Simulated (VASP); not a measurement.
# CsPbCl3 (P1) in VASP: single point with PBE

Aim: the single point of CsPbCl3 with PBE.

Everything below comes from runs of VASP 6.6.1. Logs are shortened: lines on timing, memory, paths and dates and some standing lists are left out, and cuts for length are marked.

## 1. The cell of the first run

The typed cell holds 5 atoms: a = 5.676 Å, b = 5.708 Å, c = 5.709 Å, α = 90.11°, β = 90.60°, γ = 88.97°.

## 2. Single point, PBE (atoms moved at random and the cell strained at random)

The input, INCAR:

```
SYSTEM = CsPbCl3
PREC = Accurate ; ENCUT = 520
EDIFF = 1E-6 ; ISMEAR = 0
SIGMA = 0.05 ; LREAL = .False.
LASPH = .True. ; NELM = 60
ALGO = Normal ; ISIF = 2
LWAVE = .False. ; LCHARG = .False.
GGA = PE ; NBANDS = 30
```

The input, KPOINTS:

```
regular mesh
0
Gamma
  6 6 6
  0 0 0
```

The input, POSCAR:

```
CsPbCl3
1.0
    5.6759585346      0.0512348794     -0.0295747020
    0.0512348794      5.7079884791     -0.0054623163
   -0.0295747020     -0.0054623163      5.7089602926
Cs Pb Cl
1 1 3
Direct
    0.0022714941      0.0062508910      0.0006928652
    0.5140490805      0.5056896365      0.5283065200
    0.0034980671      0.5033512415      0.4901618123
    0.5039097785      0.4714229229     -0.0026387948
    0.4762715796      0.0132853081      0.4834775973
```

Potentials or basis: VASP PAW PBE potentials, release 64 (Cs_sv, Pb_d, Cl).

The run is started by

```sh
> cat potpaw_PBE.64/Cs_sv/POTCAR potpaw_PBE.64/Pb_d/POTCAR potpaw_PBE.64/Cl/POTCAR > POTCAR
> mpirun -np 1 vasp_std > vasp.out
```

OUTCAR:

```text
SYSTEM = CsPbCl3
   PREC = Accurate
   ENCUT = 520
   EDIFF = 1E-6
   ISMEAR = 0
   LREAL = .False.
   LASPH = .True.
   NELM = 60
   ISIF = 2
   GGA = PE

 ion  position               nearest neighbor table
   1  0.002  0.006  0.001-
   2  0.514  0.506  0.528-   4 2.69   3 2.79   5 2.83   3 2.90   5 2.91   4 3.04
   3  0.003  0.503  0.490-   2 2.79   2 2.90
   4  0.504  0.471  0.997-   2 2.69   2 3.04
   5  0.476  0.013  0.483-   2 2.83   2 2.91

  LATTYP: Found a triclinic cell.
 ALAT       =     5.6762668156
 B/A-ratio  =     1.0056294419
 C/A-ratio  =     1.0057736352
 COS(alpha) =     0.0019601492
 COS(beta)  =     0.0103988494
 COS(gamma) =     0.0180059182

  Lattice vectors:

 A1 = (  -5.6759585346,  -0.0512348794,   0.0295747020)
 A2 = (  -0.0512348794,  -5.7079884791,   0.0054623163)
 A3 = (  -0.0295747020,  -0.0054623163,   5.7089602926)

Analysis of symmetry for initial positions (statically):
=====================================================================
 Subroutine PRICEL returns:
 Original cell was already a primitive cell.

 Routine SETGRP: Setting up the symmetry group for a
 triclinic supercell.

 Subroutine GETGRP returns: Found  1 space group operations
 (whereof  1 operations were pure point group operations)
 out of a pool of  2 trial point group operations.

The static configuration has the point symmetry C_1 .

Analysis of symmetry for dynamics (positions and initial velocities):
=====================================================================
 Subroutine PRICEL returns:
 Original cell was already a primitive cell.

 Routine SETGRP: Setting up the symmetry group for a
 triclinic supercell.

 Subroutine GETGRP returns: Found  1 space group operations
 (whereof  1 operations were pure point group operations)
 out of a pool of  2 trial point group operations.

The dynamic configuration has the point symmetry C_1 .

 Subroutine INISYM returns: Found  1 space group operations
 (whereof  1 operations are pure point group operations),
 and found     1 'primitive' translations

----------------------------------------------------------------------------------------

                                     Primitive cell

  volume of cell :     184.9405

  direct lattice vectors                    reciprocal lattice vectors
     5.675958535  0.051234879 -0.029574702     0.176200713 -0.001580705  0.000911278
     0.051234879  5.707988479 -0.005462316    -0.001580705  0.175207407  0.000159449
    -0.029574702 -0.005462316  5.708960293     0.000911278  0.000159449  0.175168117

  length of vectors
     5.676266816  5.708221030  5.709039510     0.176210159  0.175214609  0.175170559

  position of ions in fractional coordinates (direct lattice)
     0.002271494  0.006250891  0.000692865
     0.514049081  0.505689637  0.528306520
     0.003498067  0.503351241  0.490161812
     0.503909779  0.471422923  0.997361205
     0.476271580  0.013285308  0.483477597

  ion indices of the primitive-cell ions
   primitive index   ion index
                 1           1
                 2           2
                 3           3
                 4           4
                 5           5

----------------------------------------------------------------------------------------

 KPOINTS: regular mesh

Automatic generation of k-mesh.
 Grid dimensions read from file:
 generate k-points for:    6    6    6

 Generating k-lattice:

  Cartesian coordinates                     Fractional coordinates (reciprocal lattice)
     0.029366785 -0.000263451  0.000151880     0.166666667  0.000000000  0.000000000
    -0.000263451  0.029201234  0.000026575    -0.000000000  0.166666667  0.000000000
     0.000151880  0.000026575  0.029194686     0.000000000  0.000000000  0.166666667

  Length of vectors
     0.029368360  0.029202435  0.029195093

  Shift w.r.t. Gamma in fractional coordinates (k-lattice)
     0.000000000  0.000000000  0.000000000

 Subroutine IBZKPT returns following result:
 ===========================================

 Found    112 irreducible k-points:

 Following reciprocal coordinates:
            Coordinates               Weight
  0.000000  0.000000  0.000000      1.000000
  0.166667  0.000000 -0.000000      2.000000
  0.333333 -0.000000 -0.000000      2.000000
  0.500000 -0.000000  0.000000      1.000000
  0.000000  0.166667  0.000000      2.000000
  0.166667  0.166667 -0.000000      2.000000
[... 16 lines left out ...]
  0.333333 -0.000000  0.166667      2.000000
  0.500000 -0.000000  0.166667      2.000000
 [... further k-points ...]
   k-points           NKPTS =    112   k-points in BZ     NKDIM =    112   number of bands    NBANDS=     30
   number of dos      NEDOS =    301   number of ions     NIONS =      5
   total plane-waves  NPLWV =  74088
   dimension x,y,z NGX =    42 NGY =   42 NGZ =   42
   dimension x,y,z NGXF=    84 NGYF=   84 NGZF=   84
   ions per type =               1   1   3
   NGX,Y,Z   is equivalent  to a cutoff of  12.30, 12.23, 12.23 a.u.
   NGXF,Y,Z  is equivalent  to a cutoff of  24.60, 24.46, 24.46 a.u.
 SYSTEM =  CsPbCl3
   PREC   = accura    normal or accurate (medium, high low for compatibility)
   ISTART =      0    job   : 0-new  1-cont  2-samecut
   ICHARG =      2    charge: 1-file 2-atom 10-const
   ISPIN  =      1    spin polarized calculation?
   LNONCOLLINEAR =      F non collinear calculations
   LSORBIT =      F    spin-orbit coupling
   LASPH  =      T    aspherical Exc in radial PAW
   ENCUT  =  520.0 eV  38.22 Ry    6.18 a.u.  10.55 10.61 10.62*2*pi/ulx,y,z
   NELM   =     60;   NELMIN=  2; NELMDL= -5     # of ELM steps
   EDIFF  = 0.1E-05   stopping-criterion for ELM
   LREAL  =      F    real-space projection
   EDIFFG = 0.1E-04   stopping-criterion for IOM
   NSW    =      0    number of steps for IOM
   IBRION =     -1    ionic relax: 0-MD 1-quasi-New 2-CG
   NFREE  =      0    steps in history (QN), initial steepest desc. (CG)
   ISIF   =      2    stress and relaxation
   ISYM   =      2    0-nonsym 1-usesym 2-fastsym
   POTIM  = 0.5000    time-step for ionic-motion
   TEBEG  =    0.0;   TEEND  =   0.0 temperature during run
   PSTRESS=    0.0 pullay stress
   NELECT =      44.0000    total number of electrons
   NUPDOWN=      -1.0000    fix difference up-down
   EMIN   =  10.00;   EMAX   =-10.00  energy-range for DOS
   EFERMI =   0.00;   METHOD = LEGACY
   ISMEAR =     0;   SIGMA  =   0.05  broadening in eV -4-tet -1-fermi 0-gaus
   EFERMI_NEDOS =   21; number of points for ismear=-14 and -15
   IALGO  =     38    algorithm
   IMIX   =      4    mixing-type and parameters
     AMIX     =   0.40;   BMIX     =  1.00
     AMIX_MAG =   1.60;   BMIX_MAG =  1.00
  volume/ion in A,a.u.               =      36.99       249.61
  Fermi-wavevector in a.u.,A,eV,Ry     =   1.014414  1.916964 14.000869  1.029035
  Thomas-Fermi vector in A             =   2.147640
   LORBIT       =      0    0 simple, 1 ext, 2 COOP (PROOUT), +10 PAW based schemes
   GGA     = PE    functional components
   LHFCALC =     F    Hartree Fock is set to
   AEXX    =    0.0000 exact exchange contribution
   IVDW    =     0    specifies the selected vdW correction
   LEPSILON=     F    determine dielectric tensor
   LRPA    =     F    only Hartree local field effects (RPA)
 non-spin polarized calculation
 Gauss-broadening in eV      SIGMA  =   0.05
  energy-cutoff  :      520.00
  volume of cell :      184.94
 maximum number of plane-waves:      5004
   NGX = 21   NGY = 21   NGZ = 21

 number of electron      44.0000000 magnetization

 Free energy of the ion-electron system (eV)
  ---------------------------------------------------
  ext. energy  EPLUGINS =         0.00000000
  ---------------------------------------------------
  free energy    TOTEN  =       -17.50548287 eV

  energy without entropy =      -17.50548287  energy(sigma->0) =      -17.50548287

 E-fermi :   1.3123     XC(G=0):  -7.6095

 val. band max:        1.0829982213   @ k =   0.5000   0.5000   0.5000
 cond. band min:       3.3777292282   @ k =   0.5000   0.5000   0.5000
 fundamental gap:      2.2947310069
 Fermi energy:         1.3122580163

 k-point     1 :       0.0000    0.0000    0.0000
  band No.  band energies     occupation
      1     -19.9283      2.00000
      2     -15.3906      2.00000
      3     -15.3583      2.00000
      4     -15.1948      2.00000
      5     -15.1915      2.00000
      6     -15.1825      2.00000
[... 22 lines left out ...]
     29       7.3193      0.00000
     30       7.4137      0.00000

 k-point     2 :       0.1667    0.0000   -0.0000
  band No.  band energies     occupation
      1     -19.9279      2.00000
      2     -15.3842      2.00000
      3     -15.3452      2.00000
      4     -15.1949      2.00000
      5     -15.1918      2.00000
      6     -15.1829      2.00000
[... 22 lines left out ...]
     29       7.1125      0.00000
     30       7.4548      0.00000

 k-point     3 :       0.3333   -0.0000   -0.0000
  band No.  band energies     occupation
      1     -19.9270      2.00000
      2     -15.3796      2.00000
      3     -15.3099      2.00000
      4     -15.1953      2.00000
      5     -15.1925      2.00000
      6     -15.1835      2.00000
[... 22 lines left out ...]
     29       7.1305      0.00000
     30       7.7858      0.00000

 k-point     4 :       0.5000   -0.0000    0.0000
  band No.  band energies     occupation
      1     -19.9266      2.00000
      2     -15.3786      2.00000
      3     -15.2902      2.00000
      4     -15.1956      2.00000
      5     -15.1930      2.00000
      6     -15.1839      2.00000
[... 616 lines left out ...]
     29       7.0194      0.00000
     30       7.4736      0.00000

 k-point    23 :       0.3333   -0.0000    0.1667
  band No.  band energies     occupation
      1     -19.9267      2.00000
      2     -15.3622      2.00000
      3     -15.3076      2.00000
      4     -15.1955      2.00000
      5     -15.1927      2.00000
      6     -15.1839      2.00000
[... 22 lines left out ...]
     29       7.1951      0.00000
     30       7.8025      0.00000

 k-point    24 :       0.5000   -0.0000    0.1667
  band No.  band energies     occupation
      1     -19.9262      2.00000
      2     -15.3618      2.00000
      3     -15.2869      2.00000
      4     -15.1957      2.00000
      5     -15.1932      2.00000
      6     -15.1842      2.00000
[... 22 lines left out ...]
     29       7.3019      0.00000
     30       7.8746      0.00000

 [... further k-points ...]
[... 5 lines left out ...]
  --------------------------------------------------------------------------------------
  -------------------------------------------------------------------------------------
  Total        0.7441229      0.2765627      0.9336778     -0.1331783     -0.0417907      0.0659341
  in kB        6.4464884      2.3959190      8.0886408     -1.1537510     -0.3620417      0.5712006
  external PRESSURE =       5.6436828 kB  Pullay stress =       0.0000000 kB

 VOLUME and BASIS-vectors are now :
 -----------------------------------------------------------------------------
  energy-cutoff  :      520.00
  volume of cell :      184.94
      direct lattice vectors                 reciprocal lattice vectors
     5.675958535  0.051234879 -0.029574702     0.176200713 -0.001580705  0.000911278
     0.051234879  5.707988479 -0.005462316    -0.001580705  0.175207407  0.000159449
    -0.029574702 -0.005462316  5.708960293     0.000911278  0.000159449  0.175168117

 POSITION                                       TOTAL-FORCE (eV/Angst)
 -----------------------------------------------------------------------------------
      0.01319      0.03579      0.00385         0.033154      0.021003      0.050532
      2.92801      2.90992      2.99812        -0.174519      0.023750     -0.444951
      0.03115      2.87062      2.79546         0.068798      0.025570      0.041153
      2.85483      2.71125      5.67642         0.019455      0.029956      0.295126
      2.68968      0.09759      2.74600         0.053112     -0.100280      0.058140
 -----------------------------------------------------------------------------------
    total drift:                               -0.000613     -0.000155      0.000014

  FREE ENERGIE OF THE ION-ELECTRON SYSTEM (eV)
  ---------------------------------------------------
  free  energy   TOTEN  =       -17.5054828731 eV

  energy  without entropy=      -17.5054828731  energy(sigma->0) =      -17.50548287
```

It took 9.1 min on 1 thread of Intel Xeon 8481C, shared host; peak memory 0.67 GiB.

Results:

```yaml
Free_energy: -17.5055 eV
Pressure: 0.6 GPa
Largest_force: 0.479 eV/Å
Band_gap_on_the_k_mesh: 2.29 eV
```

Forces in eV/Å, atoms in the order of the input:
```
Cs   0.033  0.021  0.051
Pb  -0.175  0.024 -0.445
Cl   0.069  0.026  0.041
Cl   0.019  0.030  0.295
Cl   0.053 -0.100  0.058
```

Caveat: the cell differs from its parent crystal (atoms moved at random and the cell strained at random); spin-orbit coupling is left out, which moves the levels of the heavy elements. A k mesh can miss the band edges.
